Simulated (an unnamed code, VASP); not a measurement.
# Ta: VASP beside the unnamed code

```
CELL_PARAMETERS angstrom
2.74995 0.00000 0.00000
0.00000 2.74995 0.00000
0.00000 0.00000 2.75843
ATOMIC_POSITIONS crystal
Ta 0.00000 0.00000 0.00000
```

Alike in both runs: functional PBE; k mesh 6 × 6 × 6; occupations gaussian, width 0.1 eV; no spin polarisation.

The unnamed code relaxed the structure, and its values are those at the end. VASP's run is a single point on that final structure, the one shown.

|  | VASP | unnamed code |
| --- | --- | --- |
| version | VASP 6.6.1 | unnamed code |
| potentials or method | VASP PAW PBE potentials, release 64 (Ta_pv) | scalar-relativistic, plane waves, PAW |
| plane-wave cutoff (eV) | 520 | 420 |
| valence electrons in the cell | 11 | 13 |

|  | VASP | unnamed code | unnamed code less VASP |
| --- | --- | --- | --- |
| gap on the k mesh at the Fermi level (eV) | none | none | - |
| pressure (GPa) | 0.0 | 0.0 | -0.06 |

A gap of «none» marks a metal or a gap that the smearing closes. VASP's potentials hold 11 valence electrons a cell and the unnamed code's 13, so a difference there can come from the potentials and not from the codes.

The k mesh is coarse, so the values compare programs but aren't converged. Spin-orbit coupling is off throughout.
